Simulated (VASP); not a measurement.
# Sb (Im-3m) in VASP: notebook

The runs below take Sb through single point, relaxation of cell and atoms, with PBE.

Program: VASP 6.6.1. These are calculated values, not measurements. Logs are shortened: lines on timing, memory, paths and dates and some standing lists are left out, and cuts for length are marked.

## (1) The cell of the first run

It takes space group Im-3m (No. 229, cubic). Conventional cell: a = 2.890 Å, b = 2.890 Å, c = 2.890 Å, α = 90.00°, β = 90.00°, γ = 90.00°. Sb (site symmetry m-3m) has 14 Sb at 2.50 to 2.89 Å within 3.3 Å.

## (2) Single point, PBE

INCAR reads:

```
SYSTEM = Sb
  PREC = Accurate
  ENCUT = 500
  EDIFF = 1E-6
  ISMEAR = 0
  SIGMA = 0.1
  LREAL = .False.
  LASPH = .True.
  NELM = 120
  ALGO = Normal
  ISIF = 2
  LWAVE = .False.
  LCHARG = .False.
  GGA = PE
  NBANDS = 8
  GGA_COMPAT = .False.
```

KPOINTS reads:

```
regular mesh
0
Gamma
  8 8 8
  0 0 0
```

POSCAR reads:

```
Sb
1.0
   -1.4448834284      1.4448834284      1.4448834284
    1.4448834284     -1.4448834284      1.4448834284
    1.4448834284      1.4448834284     -1.4448834284
Sb
1
Direct
    0.0000000000      0.0000000000      0.0000000000
```

Potentials or basis: VASP PAW PBE potentials, release 64 (Sb).

Command:

```bash
$ cat potpaw_PBE.64/Sb/POTCAR > POTCAR
$ mpirun -np 1 vasp_std > vasp.out
```

OUTCAR:

```text
SYSTEM = Sb
   PREC = Accurate
   ENCUT = 500
   EDIFF = 1E-6
   ISMEAR = 0
   LREAL = .False.
   LASPH = .True.
   NELM = 120
   ISIF = 2
   GGA = PE

 ion  position               nearest neighbor table
   1  0.000  0.000  0.000-

  LATTYP: Found a body centered cubic cell.
 ALAT       =     2.8897668568

  Lattice vectors:

 A1 = (  -1.4448834284,   1.4448834284,   1.4448834284)
 A2 = (   1.4448834284,  -1.4448834284,   1.4448834284)
 A3 = (   1.4448834284,   1.4448834284,  -1.4448834284)

Analysis of symmetry for initial positions (statically):
=====================================================================
 Subroutine PRICEL returns:
 Original cell was already a primitive cell.

 Routine SETGRP: Setting up the symmetry group for a
 body centered cubic supercell.

 Subroutine GETGRP returns: Found 48 space group operations
 (whereof 48 operations were pure point group operations)
 out of a pool of 48 trial point group operations.

The static configuration has the point symmetry O_h .

Analysis of symmetry for dynamics (positions and initial velocities):
=====================================================================
 Subroutine PRICEL returns:
 Original cell was already a primitive cell.

 Routine SETGRP: Setting up the symmetry group for a
 body centered cubic supercell.

 Subroutine GETGRP returns: Found 48 space group operations
 (whereof 48 operations were pure point group operations)
 out of a pool of 48 trial point group operations.

The dynamic configuration has the point symmetry O_h .

 Subroutine INISYM returns: Found 48 space group operations
 (whereof 48 operations are pure point group operations),
 and found     1 'primitive' translations

----------------------------------------------------------------------------------------

                                     Primitive cell

  volume of cell :      12.0659

  direct lattice vectors                    reciprocal lattice vectors
    -1.444883428  1.444883428  1.444883428     0.000000000  0.346048678  0.346048678
     1.444883428 -1.444883428  1.444883428     0.346048678  0.000000000  0.346048678
     1.444883428  1.444883428 -1.444883428     0.346048678  0.346048678  0.000000000

  length of vectors
     2.502611509  2.502611509  2.502611509     0.489386733  0.489386733  0.489386733

  position of ions in fractional coordinates (direct lattice)
     0.000000000  0.000000000  0.000000000

  ion indices of the primitive-cell ions
   primitive index   ion index
                 1           1

----------------------------------------------------------------------------------------

 KPOINTS: regular mesh

Automatic generation of k-mesh.
 Grid dimensions read from file:
 generate k-points for:    8    8    8

 Generating k-lattice:

  Cartesian coordinates                     Fractional coordinates (reciprocal lattice)
     0.000000000  0.043256085  0.043256085     0.125000000  0.000000000  0.000000000
     0.043256085  0.000000000  0.043256085     0.000000000  0.125000000  0.000000000
     0.043256085  0.043256085  0.000000000     0.000000000  0.000000000  0.125000000

  Length of vectors
     0.061173342  0.061173342  0.061173342

  Shift w.r.t. Gamma in fractional coordinates (k-lattice)
     0.000000000  0.000000000  0.000000000

 Subroutine IBZKPT returns following result:
 ===========================================

 Found     29 irreducible k-points:

 Following reciprocal coordinates:
            Coordinates               Weight
  0.000000  0.000000  0.000000      1.000000
  0.125000  0.000000  0.000000     12.000000
  0.250000  0.000000  0.000000     12.000000
  0.375000  0.000000  0.000000     12.000000
  0.500000  0.000000  0.000000      6.000000
  0.125000  0.125000  0.000000     24.000000
[... 16 lines left out ...]
 -0.250000  0.250000  0.250000      6.000000
 -0.375000  0.375000  0.250000     24.000000
 [... further k-points ...]
   k-points           NKPTS =     29   k-points in BZ     NKDIM =     29   number of bands    NBANDS=      8
   number of dos      NEDOS =    301   number of ions     NIONS =      1
   total plane-waves  NPLWV =   5832
   dimension x,y,z NGX =    18 NGY =   18 NGZ =   18
   dimension x,y,z NGXF=    36 NGYF=   36 NGZF=   36
   ions per type =               1
   NGX,Y,Z   is equivalent  to a cutoff of  11.96, 11.96, 11.96 a.u.
   NGXF,Y,Z  is equivalent  to a cutoff of  23.91, 23.91, 23.91 a.u.
 SYSTEM =  Sb
   PREC   = accura    normal or accurate (medium, high low for compatibility)
   ISTART =      0    job   : 0-new  1-cont  2-samecut
   ICHARG =      2    charge: 1-file 2-atom 10-const
   ISPIN  =      1    spin polarized calculation?
   LNONCOLLINEAR =      F non collinear calculations
   LSORBIT =      F    spin-orbit coupling
   LASPH  =      T    aspherical Exc in radial PAW
   ENCUT  =  500.0 eV  36.75 Ry    6.06 a.u.   4.56  4.56  4.56*2*pi/ulx,y,z
   NELM   =    120;   NELMIN=  2; NELMDL= -5     # of ELM steps
   EDIFF  = 0.1E-05   stopping-criterion for ELM
   LREAL  =      F    real-space projection
   EDIFFG = 0.1E-04   stopping-criterion for IOM
   NSW    =      0    number of steps for IOM
   IBRION =     -1    ionic relax: 0-MD 1-quasi-New 2-CG
   NFREE  =      0    steps in history (QN), initial steepest desc. (CG)
   ISIF   =      2    stress and relaxation
   ISYM   =      2    0-nonsym 1-usesym 2-fastsym
   POTIM  = 0.5000    time-step for ionic-motion
   TEBEG  =    0.0;   TEEND  =   0.0 temperature during run
   PSTRESS=    0.0 pullay stress
   NELECT =       5.0000    total number of electrons
   NUPDOWN=      -1.0000    fix difference up-down
   EMIN   =  10.00;   EMAX   =-10.00  energy-range for DOS
   EFERMI =   0.00;   METHOD = LEGACY
   ISMEAR =     0;   SIGMA  =   0.10  broadening in eV -4-tet -1-fermi 0-gaus
   EFERMI_NEDOS =   21; number of points for ismear=-14 and -15
   IALGO  =     38    algorithm
   IMIX   =      4    mixing-type and parameters
     AMIX     =   0.40;   BMIX     =  1.00
     AMIX_MAG =   1.60;   BMIX_MAG =  1.00
  volume/ion in A,a.u.               =      12.07        81.42
  Fermi-wavevector in a.u.,A,eV,Ry     =   1.220521  2.306451 20.268221  1.489672
  Thomas-Fermi vector in A             =   2.355736
   LORBIT       =      0    0 simple, 1 ext, 2 COOP (PROOUT), +10 PAW based schemes
   GGA     = PE    functional components
   LHFCALC =     F    Hartree Fock is set to
   AEXX    =    0.0000 exact exchange contribution
   IVDW    =     0    specifies the selected vdW correction
   LEPSILON=     F    determine dielectric tensor
   LRPA    =     F    only Hartree local field effects (RPA)
 non-spin polarized calculation
 Gauss-broadening in eV      SIGMA  =   0.10
  energy-cutoff  :      500.00
  volume of cell :       12.07
 maximum number of plane-waves:       321
   NGX =  9   NGY =  9   NGZ =  9

 number of electron       5.0000001 magnetization

 Free energy of the ion-electron system (eV)
  ---------------------------------------------------
  ext. energy  EPLUGINS =         0.00000000
  ---------------------------------------------------
  free energy    TOTEN  =         3.29094668 eV

  energy without entropy =        3.29630252  energy(sigma->0) =        3.29362460

 E-fermi :  24.4180     XC(G=0): -14.1199

 val. band max:       24.4057829927   @ k =   0.2500   0.0000   0.0000
 cond. band min:      24.4696224549   @ k =   0.3750   0.1250   0.0000
 fundamental gap:      0.0638394622
 Fermi energy:        24.4180305140

 k-point     1 :       0.0000    0.0000    0.0000
  band No.  band energies     occupation
      1       1.3259      2.00000
      2      34.6040      0.00000
      3      34.6040      0.00000
      4      34.6040      0.00000
      5      38.0296      0.00000
      6      38.0296      0.00000
      7      38.0296      0.00000
      8      39.1025      0.00000

 k-point     2 :       0.1250    0.0000    0.0000
  band No.  band energies     occupation
      1       1.9655      2.00000
      2      31.0058      0.00000
      3      33.6219      0.00000
      4      33.9315      0.00000
      5      35.1071      0.00000
      6      36.1755      0.00000
      7      37.6304      0.00000
      8      39.5697      0.00000

 k-point     3 :       0.2500    0.0000    0.0000
  band No.  band energies     occupation
      1       3.9057      2.00000
      2      24.4058      1.13751
      3      31.0410      0.00000
      4      31.6086      0.00000
      5      33.1106      0.00000
      6      35.1241      0.00000
      7      39.2815      0.00000
      8      40.3165      0.00000

 k-point     4 :       0.3750    0.0000    0.0000
  band No.  band energies     occupation
      1       7.1762      2.00000
      2      17.7523      2.00000
      3      28.9384      0.00000
      4      29.0642      0.00000
      5      32.6359      0.00000
      6      34.7879      0.00000
      7      41.2196      0.00000
      8      41.8889      0.00000

 k-point     5 :       0.5000    0.0000    0.0000
  band No.  band energies     occupation
      1      11.1432      2.00000
      2      12.5778      2.00000
      3      27.9422      0.00000
      4      28.3621      0.00000
      5      32.4859      0.00000
      6      34.7430      0.00000
      7      42.1064      0.00000
      8      43.1638      0.00000
[... 177 lines left out ...]
 k-point    22 :       0.2500    0.2500    0.2500
  band No.  band energies     occupation
      1      16.6006      2.00000
      2      17.1098      2.00000
      3      17.1098      2.00000
      4      17.1098      2.00000
      5      44.1507      0.00000
      6      44.1507      0.00000
      7      44.3410      0.00000
      8      44.3410      0.00000

 k-point    23 :      -0.2500    0.2500    0.2500
  band No.  band energies     occupation
      1       6.5014      2.00000
      2      25.4971      0.00000
      3      25.4971      0.00000
      4      27.6417      0.00000
      5      27.7811      0.00000
      6      39.2104      0.00000
      7      41.4078      0.00000
      8      41.4079      0.00000

 k-point    24 :      -0.3750    0.3750    0.2500
  band No.  band energies     occupation
      1       9.7585      2.00000
      2      19.9084      2.00000
      3      23.2215      2.00000
      4      26.5526      0.00000
      5      29.5864      0.00000
      6      37.6407      0.00000
      7      38.7578      0.00000
      8      41.7559      0.00000

 [... further k-points ...]

------------------------ aborting loop because EDIFF is reached ----------------------------------------

  FORCE on cell =-STRESS in cart. coord.  units (eV):
  Direction    XX          YY          ZZ          XY          YZ          ZX
  --------------------------------------------------------------------------------------
  -------------------------------------------------------------------------------------
  Total       24.7512690     24.7512690     24.7512690     -0.0000000      0.0000000     -0.0000000
  in kB     3286.6210346   3286.6210346   3286.6210346     -0.0000000      0.0000000     -0.0000000
  external PRESSURE =    3286.6210346 kB  Pullay stress =       0.0000000 kB

 VOLUME and BASIS-vectors are now :
 -----------------------------------------------------------------------------
  energy-cutoff  :      500.00
  volume of cell :       12.07
      direct lattice vectors                 reciprocal lattice vectors
    -1.444883428  1.444883428  1.444883428     0.000000000  0.346048678  0.346048678
     1.444883428 -1.444883428  1.444883428     0.346048678  0.000000000  0.346048678
     1.444883428  1.444883428 -1.444883428     0.346048678  0.346048678  0.000000000

 POSITION                                       TOTAL-FORCE (eV/Angst)
 -----------------------------------------------------------------------------------
      0.00000      0.00000      0.00000         0.000000      0.000000      0.000000
 -----------------------------------------------------------------------------------
    total drift:                                0.000000     -0.000000      0.000000

  FREE ENERGIE OF THE ION-ELECTRON SYSTEM (eV)
  ---------------------------------------------------
  free  energy   TOTEN  =         3.2909466824 eV

  energy  without entropy=        3.2963025233  energy(sigma->0) =        3.29362460
```

Run time: 3.1 s. Hardware: 1 thread of Intel Xeon 6975P-C, shared host; peak memory 0.12 GiB.

What came out:

```
Free energy : 3.2909 eV
Pressure    : 328.7 GPa
```

Levels at points of the mesh, in eV from the Fermi level:
```
           k point  band 1  band 2  band 3  band 4  band 5  band 6  band 7  band 8
(0.00, 0.00, 0.00)  -23.09   10.19   10.19   10.19   13.61   13.61   13.61   14.68
(0.50, 0.00, 0.00)  -13.27  -11.84    3.52    3.94    8.07   10.32   17.69   18.75
(0.50, 0.50, 0.50)   -5.24   -5.24   -5.24    0.42    0.83    0.83   19.75   21.39
```

Caveat: the k points lie up to 0.38 Å⁻¹ apart; spin-orbit coupling is left out, which moves the levels of the heavy elements.

(Continued in part 2 of 2.)
